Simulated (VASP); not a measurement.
# OsCl2 in VASP: further runs

OsCl2 is run at these levels: PBE, r2SCAN; tasks: relaxation of cell and atoms.

Program: VASP 6.6.1. These are calculated values, not measurements. Logs are shortened: lines on timing, memory, paths and dates and some standing lists are left out, and cuts for length are marked.

## Step 1: The cell of the first run

The cell holds a slab with vacuum, 3 atoms: a = 3.225 Å, b = 3.225 Å, c = 18.000 Å, α = 90.00°, β = 90.00°, γ = 120.00°.

## Step 2: Relaxation of cell and atoms, PBE

INCAR reads:

```
PREC = Accurate ; ENCUT = 500
EDIFF = 1E-7 ; ISMEAR = -1
SIGMA = 0.02 ; LREAL = F
LASPH = T ; NELM = 120
ALGO = Normal ; ISIF = 3
LWAVE = F ; LCHARG = F
LDIPOL = T ; IDIPOL = 3
DIPOL = 0.5 0.5 0.500 ; GGA = PE
IBRION = 2 ; NSW = 80
EDIFFG = -0.005 ; GGA_COMPAT = F
NELMIN = 4 ; NELMDL = -8
LATTICE_CONSTRAINTS = .TRUE. .TRUE. .FALSE.
```

KPOINTS reads:

```
Automatic mesh
0
Gamma
  12 12 1
```

POSCAR reads:

```
OsCl2
1.0
    3.2254850400      0.0000000000      0.0000000000
   -1.6127425200      2.7933519842      0.0000000000
    0.0000000000      0.0000000000     18.0000000000
Os Cl
1 2
Direct
    0.3333333333      0.6666666667      0.5000000000
    0.6666666667      0.3333333333      0.5874803467
    0.6666666667      0.3333333333      0.4125196533
```

Potentials or basis: VASP PAW PBE potentials, release 64 (Os, Cl).

Run with:

```sh
> cat potpaw_PBE.64/Os/POTCAR potpaw_PBE.64/Cl/POTCAR > POTCAR
> mpirun -np 1 vasp_std > vasp.out
```

OUTCAR:

```text
PREC = Accurate
   ENCUT = 500
   EDIFF = 1E-7
   ISMEAR = -1
   LREAL = F
   LASPH = T
   NELM = 120
   ISIF = 3
   GGA = PE
   IBRION = 2
   NSW = 80
   EDIFFG = -0.005
   NELMIN = 4
   NELMDL = -8

 ion  position               nearest neighbor table
   1  0.333  0.667  0.500-   2 2.44   3 2.44   2 2.44   3 2.44   2 2.44   3 2.44
   2  0.667  0.333  0.587-   1 2.44   1 2.44   1 2.44
   3  0.667  0.333  0.413-   1 2.44   1 2.44   1 2.44

  LATTYP: Found a hexagonal cell.
 ALAT       =     3.2254850400
 C/A-ratio  =     5.5805560332

  Lattice vectors:

 A1 = (   3.2254850400,   0.0000000000,   0.0000000000)
 A2 = (  -1.6127425200,   2.7933519842,   0.0000000000)
 A3 = (   0.0000000000,   0.0000000000,  18.0000000000)

Analysis of symmetry for initial positions (statically):
=====================================================================
 Subroutine PRICEL returns:
 Original cell was already a primitive cell.

 Routine SETGRP: Setting up the symmetry group for a
 hexagonal supercell.

 Subroutine GETGRP returns: Found 12 space group operations
 (whereof 12 operations were pure point group operations)
 out of a pool of 24 trial point group operations.

The static configuration has the point symmetry D_3h.

Analysis of symmetry for dynamics (positions and initial velocities):
=====================================================================
 Subroutine PRICEL returns:
 Original cell was already a primitive cell.

 Routine SETGRP: Setting up the symmetry group for a
 hexagonal supercell.

 Subroutine GETGRP returns: Found 12 space group operations
 (whereof 12 operations were pure point group operations)
 out of a pool of 24 trial point group operations.

The dynamic configuration has the point symmetry D_3h.

 Subroutine INISYM returns: Found 12 space group operations
 (whereof 12 operations are pure point group operations),
 and found     1 'primitive' translations

----------------------------------------------------------------------------------------

                                     Primitive cell

  volume of cell :     162.1785

  direct lattice vectors                    reciprocal lattice vectors
     3.225485040  0.000000000  0.000000000     0.310030891  0.178996418  0.000000000
    -1.612742520  2.793351984  0.000000000     0.000000000  0.357992836  0.000000000
     0.000000000  0.000000000 18.000000000     0.000000000  0.000000000  0.055555556

  length of vectors
     3.225485040  3.225485040 18.000000000     0.357992836  0.357992836  0.055555556

  position of ions in fractional coordinates (direct lattice)
     0.333333333  0.666666667  0.500000000
     0.666666667  0.333333333  0.587480347
     0.666666667  0.333333333  0.412519653

  ion indices of the primitive-cell ions
   primitive index   ion index
                 1           1
                 2           2
                 3           3

----------------------------------------------------------------------------------------

 KPOINTS: Automatic mesh

Automatic generation of k-mesh.
 Grid dimensions read from file:
 generate k-points for:   12   12    1

 Generating k-lattice:

  Cartesian coordinates                     Fractional coordinates (reciprocal lattice)
     0.025835908  0.014916368  0.000000000     0.083333333 -0.000000000  0.000000000
     0.000000000  0.029832736  0.000000000     0.000000000  0.083333333  0.000000000
     0.000000000  0.000000000  0.055555556     0.000000000  0.000000000  1.000000000

  Length of vectors
     0.029832736  0.029832736  0.055555556

  Shift w.r.t. Gamma in fractional coordinates (k-lattice)
     0.000000000  0.000000000  0.000000000

 Subroutine IBZKPT returns following result:
 ===========================================

 Found     19 irreducible k-points:

 Following reciprocal coordinates:
            Coordinates               Weight
  0.000000  0.000000  0.000000      1.000000
  0.083333 -0.000000  0.000000      6.000000
  0.166667  0.000000  0.000000      6.000000
  0.250000 -0.000000  0.000000      6.000000
  0.333333  0.000000  0.000000      6.000000
  0.416667 -0.000000  0.000000      6.000000
[... 11 lines left out ...]
  0.333333  0.250000  0.000000     12.000000
  0.333333  0.333333  0.000000      2.000000
   k-points           NKPTS =     19   k-points in BZ     NKDIM =     19   number of bands    NBANDS=     15
   number of dos      NEDOS =    301   number of ions     NIONS =      3
   total plane-waves  NPLWV =  80640
   dimension x,y,z NGX =    24 NGY =   24 NGZ =  140
   dimension x,y,z NGXF=    48 NGYF=   48 NGZF=  280
   ions per type =               1   2
   NGX,Y,Z   is equivalent  to a cutoff of  12.37, 12.37, 12.93 a.u.
   NGXF,Y,Z  is equivalent  to a cutoff of  24.74, 24.74, 25.86 a.u.
 SYSTEM =  unknown system
   PREC   = accura    normal or accurate (medium, high low for compatibility)
   ISTART =      0    job   : 0-new  1-cont  2-samecut
   ICHARG =      2    charge: 1-file 2-atom 10-const
   ISPIN  =      1    spin polarized calculation?
   LNONCOLLINEAR =      F non collinear calculations
   LSORBIT =      F    spin-orbit coupling
   LASPH  =      T    aspherical Exc in radial PAW
   ENCUT  =  500.0 eV  36.75 Ry    6.06 a.u.   5.88  5.88 32.82*2*pi/ulx,y,z
   NELM   =    120;   NELMIN=  4; NELMDL= -8     # of ELM steps
   EDIFF  = 0.1E-06   stopping-criterion for ELM
   LREAL  =      F    real-space projection
   EDIFFG = -.5E-02   stopping-criterion for IOM
   NSW    =     80    number of steps for IOM
   IBRION =      2    ionic relax: 0-MD 1-quasi-New 2-CG
   NFREE  =      1    steps in history (QN), initial steepest desc. (CG)
   ISIF   =      3    stress and relaxation
   ISYM   =      2    0-nonsym 1-usesym 2-fastsym
   POTIM  = 0.5000    time-step for ionic-motion
   TEBEG  =    0.0;   TEEND  =   0.0 temperature during run
   PSTRESS=    0.0 pullay stress
   NELECT =      22.0000    total number of electrons
   NUPDOWN=      -1.0000    fix difference up-down
   EMIN   =  10.00;   EMAX   =-10.00  energy-range for DOS
   EFERMI =   0.00;   METHOD = LEGACY
   ISMEAR =    -1;   SIGMA  =   0.02  broadening in eV -4-tet -1-fermi 0-gaus
   EFERMI_NEDOS =   21; number of points for ismear=-14 and -15
   IALGO  =     38    algorithm
   IMIX   =      4    mixing-type and parameters
     AMIX     =   0.40;   BMIX     =  1.00
     AMIX_MAG =   1.60;   BMIX_MAG =  1.00
  volume/ion in A,a.u.               =      54.06       364.81
  Fermi-wavevector in a.u.,A,eV,Ry     =   0.841172  1.589584  9.627072  0.707570
  Thomas-Fermi vector in A             =   1.955673
   LORBIT       =      0    0 simple, 1 ext, 2 COOP (PROOUT), +10 PAW based schemes
   GGA     = PE    functional components
   LHFCALC =     F    Hartree Fock is set to
   AEXX    =    0.0000 exact exchange contribution
   IVDW    =     0    specifies the selected vdW correction
   LEPSILON=     F    determine dielectric tensor
   LRPA    =     F    only Hartree local field effects (RPA)
 conjugate gradient relaxation of ions
 non-spin polarized calculation
  energy-cutoff  :      500.00
  volume of cell :      162.18
 maximum number of plane-waves:      4140
 NGX is ok and might be reduce to    24
   NGX = 11   NGY = 11   NGZ = 65

--------------------------------------- Ionic step        1  -------------------------------------------

 number of electron      21.9999991 magnetization

 Free energy of the ion-electron system (eV)
  ---------------------------------------------------
  ext. energy  EPLUGINS =         0.00000000
  ---------------------------------------------------
  free energy    TOTEN  =       -12.31356748 eV

  energy without entropy =      -12.30543753  energy(sigma->0) =      -12.30950251

------------------------ aborting loop because EDIFF is reached ----------------------------------------

  FORCE on cell =-STRESS in cart. coord.  units (eV):
  Direction    XX          YY          ZZ          XY          YZ          ZX
  --------------------------------------------------------------------------------------
  -------------------------------------------------------------------------------------
  Total        2.9221229      2.9221229      3.5042714      0.0000000      0.0000000      0.0000000
  in kB       28.8679445     28.8679445     34.6190474      0.0000000      0.0000000      0.0000000
  external PRESSURE =      30.7849788 kB  Pullay stress =       0.0000000 kB
[... 92 lines left out ...]
  FREE ENERGIE OF THE ION-ELECTRON SYSTEM (eV)
  ---------------------------------------------------
  free  energy   TOTEN  =       -12.4327151450 eV

  energy  without entropy=      -12.4242469181  energy(sigma->0) =      -12.42848103

[... ionic steps 4 to 13 ...]

--------------------------------------- Ionic step       14  -------------------------------------------

 number of electron      21.9999999 magnetization

------------------------ aborting loop because EDIFF is reached ----------------------------------------
[... 63 lines left out ...]
  FREE ENERGIE OF THE ION-ELECTRON SYSTEM (eV)
  ---------------------------------------------------
  free  energy   TOTEN  =       -12.4858770880 eV

  energy  without entropy=      -12.4747150043  energy(sigma->0) =      -12.48029605

 dipolmoment           0.000000      0.000000      0.000000 electrons x Angstroem

--------------------------------------- Ionic step       16  -------------------------------------------

 number of electron      21.9999999 magnetization

 dipolmoment           0.000000      0.000000     -0.000000 electrons x Angstroem

 Free energy of the ion-electron system (eV)
  ---------------------------------------------------
  ext. energy  EPLUGINS =         0.00000000
  ---------------------------------------------------
  free energy    TOTEN  =       -12.48668090 eV

  energy without entropy =      -12.47566285  energy(sigma->0) =      -12.48117187

 E-fermi :  -0.7742     XC(G=0):  -4.5494

 val. band max:       -0.7756287847   @ k =   0.2500   0.0833   0.0000
 cond. band min:      -0.7680976626   @ k =   0.0833  -0.0000   0.0000
 fundamental gap:      0.0075311221
 Fermi energy:        -0.7742492942

 k-point     1 :       0.0000    0.0000    0.0000
  band No.  band energies     occupation
      1     -18.6337      2.00000
      2     -18.1617      2.00000
      3      -8.9391      2.00000
      4      -6.1707      2.00000
      5      -4.4181      2.00000
      6      -4.4181      2.00000
      7      -4.1435      2.00000
      8      -3.8283      2.00000
      9      -3.8283      2.00000
     10      -1.4711      2.00000
     11      -1.4711      2.00000
     12      -0.8582      1.97042
     13      -0.8582      1.97042
     14       1.3575      0.00000
[... 313 lines left out ...]
      4      -7.6571      2.00000
      5      -6.8146      2.00000
      6      -6.5970      2.00000
      7      -6.4408      2.00000
      8      -6.2675      2.00000
      9      -2.8170      2.00000
     10      -1.2408      2.00000
     11      -0.8885      1.99342
     12      -0.6674      0.00950
     13       0.4057      0.00000
     14       3.2793      0.00000
     15       5.1710      0.00000

------------------------ aborting loop because EDIFF is reached ----------------------------------------

 vacuum level on the upper side and lower side of the slab       (xc-potential included)        -0.011        -0.011

  FORCE on cell =-STRESS in cart. coord.  units (eV):
  Direction    XX          YY          ZZ          XY          YZ          ZX
  --------------------------------------------------------------------------------------
  -------------------------------------------------------------------------------------
  Total       -0.0028311     -0.0028311     -0.0261930     -0.0000000     -0.0000000      0.0000000
  in kB       -0.0308750     -0.0308750     -0.2856547     -0.0000000     -0.0000000      0.0000000
  external PRESSURE =      -0.1158016 kB  Pullay stress =       0.0000000 kB
[... 18 lines left out ...]
  FREE ENERGIE OF THE ION-ELECTRON SYSTEM (eV)
  ---------------------------------------------------
  free  energy   TOTEN  =       -12.4866808954 eV

  energy  without entropy=      -12.4756628452  energy(sigma->0) =      -12.48117187

 reached required accuracy - stopping structural energy minimisation

 vacuum level on the upper side and lower side of the slab         3.993         3.993
```

Wall time 8.8 min (1 thread of Intel Xeon Platinum 8259CL at 2.50GHz (Skylake/Cascade Lake), shared host); peak memory 0.31 GiB.

Results:

- Free energy: -12.4867 eV
- Relaxed cell: a = 3.070 Å, b = 3.070 Å, c = 18.000 Å, α = 90.00°, β = 90.00°, γ = 120.00°
- Space group after relaxing (to 0.1 Å): P-6m2 (No. 187)
- Energy gained by relaxing: 57.7 meV/atom
- Ionic steps: 16
- Band gap on the k mesh: zero (bands 11 and 12 overlap by 0.61 eV)

Forces on the atoms (eV/Å):
```
Os   0.000  0.000  0.000
Cl   0.000  0.000  0.003
Cl   0.000  0.000 -0.003
```

Step by step:
| step | energy change (eV) | largest force (eV/Å) | pressure (GPa) | volume (Å³) |
| --- | --- | --- | --- | --- |
| 1 | 0.0000 | 1.1258 | 3.08 | 162.18 |
| 2 | -0.0857 | 0.3033 | -1.27 | 177.78 |
| 3 | -0.1191 | 0.1434 | 0.03 | 171.98 |
| 4 | -0.1217 | 0.1314 | 0.03 | 171.24 |
| 5 | -0.1278 | 0.0941 | 0.03 | 169.03 |
| 6 | -0.1339 | 0.0376 | 0.04 | 164.66 |
| 7 | -0.1346 | 0.0310 | 0.04 | 163.00 |
| 8 | -0.1390 | 0.1007 | 0.01 | 159.71 |
| 9 | -0.1640 | 0.0721 | -0.07 | 153.23 |
| 10 | -0.1512 | 0.1464 | 0.28 | 140.67 |
| 11 | -0.1707 | 0.0344 | -0.03 | 149.71 |
| 12 | -0.1730 | 0.0208 | 0.01 | 147.34 |
| 13 | -0.1727 | 0.0133 | 0.05 | 145.89 |
| 14 | -0.1731 | 0.0108 | 0.02 | 146.83 |
| 15 | -0.1723 | 0.0655 | -0.27 | 147.63 |
| 16 | -0.1731 | 0.0026 | -0.01 | 146.91 |

Final structure:
```
CELL_PARAMETERS angstrom
3.06991 0.00000 0.00000
-1.53495 2.65862 0.00000
0.00000 0.00000 18.00000
ATOMIC_POSITIONS crystal
Os 0.33333 0.66667 0.50000
Cl 0.66667 0.33333 0.60268
Cl 0.66667 0.33333 0.39732
```

Caveat: the relaxation moved the vacuum too, so the length across it says nothing of the material; spin-orbit coupling is left out, which moves the levels of the heavy elements.

## Step 3: Relaxation of cell and atoms, r2SCAN

This run uses another cell than the first one.

POSCAR reads:

```
OsCl2
1.0
    3.0675408459      0.0000000000      0.0000000000
   -1.5337704230      2.6565682997      0.0000000000
    0.0000000000      0.0000000000     30.0985849624
Os Cl
1 2
Direct
    0.3333333333      0.6666666667      0.2990173794
    0.6666666667      0.3333333333      0.3604373387
    0.6666666667      0.3333333333      0.2375974201
```

INCAR.step1 reads:

```
PREC = Accurate ; ENCUT = 550
ISMEAR = -1 ; SIGMA = 0.02
LREAL = False ; LASPH = True
NELM = 120 ; LDIPOL = True
IDIPOL = 3 ; DIPOL = 0.5 0.5 0.299
GGA = PE ; ALGO = Normal
EDIFF = 1E-5 ; LWAVE = True
LCHARG = False ; GGA_COMPAT = False
IBRION = 2 ; ISIF = 3
EDIFFG = -0.005 ; NELMIN = 4
NSW = 100 ; NELMDL = -8
LATTICE_CONSTRAINTS = .TRUE. .TRUE. .FALSE.
```

INCAR.step2 reads:

```
PREC = Accurate ; ENCUT = 550
EDIFF = 1E-7 ; ISMEAR = -1
SIGMA = 0.02 ; LREAL = False
LASPH = True ; NELM = 120
ALGO = Normal ; ISIF = 3
LWAVE = False ; LCHARG = False
LDIPOL = True ; IDIPOL = 3
DIPOL = 0.5 0.5 0.299 ; METAGGA = R2SCAN
LMIXTAU = True ; IBRION = 2
NSW = 80 ; EDIFFG = -0.005
ISTART = 1 ; GGA_COMPAT = False
NELMIN = 4 ; LATTICE_CONSTRAINTS = .TRUE. .TRUE. .FALSE.
```

KPOINTS is that of step 2.

Potentials or basis: VASP PAW PBE potentials, release 64 (Os, Cl).

Run with:

```sh
> cat potpaw_PBE.64/Os/POTCAR potpaw_PBE.64/Cl/POTCAR > POTCAR
> cp INCAR.step1 INCAR
> mpirun -np 1 vasp_std > vasp.out
> cp INCAR.step2 INCAR
> mpirun -np 1 vasp_std > vasp.out
```

Wall time 51 min (1 thread of Intel Xeon Platinum 8259CL at 2.50GHz (Skylake/Cascade Lake), shared host); peak memory 0.5 GiB.

Results (log left out):

* Free energy: -62.8639 eV
* Relaxed cell: a = 3.124 Å, b = 3.124 Å, c = 30.099 Å, α = 90.00°, β = 90.00°, γ = 120.00°
* Space group after relaxing (to 0.1 Å): P-6m2 (No. 187)
* Energy gained by relaxing: 6.9 meV/atom
* Ionic steps: 7
* Band gap on the k mesh: zero (bands 11 and 12 overlap by 0.62 eV)

Step by step:
```csv
step,energy change (eV),largest force (eV/Å),pressure (GPa),volume (Å³)
1,0.0000,0.2885,-0.27,245.28
2,-0.0058,0.1467,-0.01,244.61
3,-0.0070,0.0535,0.17,244.18
4,-0.0114,0.0536,0.14,246.01
5,-0.0197,0.0167,0.04,251.54
6,-0.0206,0.0016,0.00,253.97
7,-0.0206,0.0005,-0.01,254.36
```

Final structure:
```
CELL_PARAMETERS angstrom
3.12383 0.00000 0.00000
-1.56192 2.70532 0.00000
0.00000 0.00000 30.09858
ATOMIC_POSITIONS crystal
Os 0.33333 0.66667 0.29902
Cl 0.66667 0.33333 0.35800
Cl 0.66667 0.33333 0.24004
```

Levels at points of the mesh, in eV from the Fermi level:
```
           k point  band 9  band 10  band 11  band 12  band 13  band 14
(0.00, 0.00, 0.00)   -3.41    -0.92    -0.92    -0.26    -0.26     2.35
(0.50, 0.00, 0.00)   -3.38     0.03     0.27     0.53     0.54     3.59
```

Caveat: the relaxation moved the vacuum too, so the length across it says nothing of the material; the PAW data sets were made with another functional, which shifts forces and pressure a little; spin-orbit coupling is left out, which moves the levels of the heavy elements.
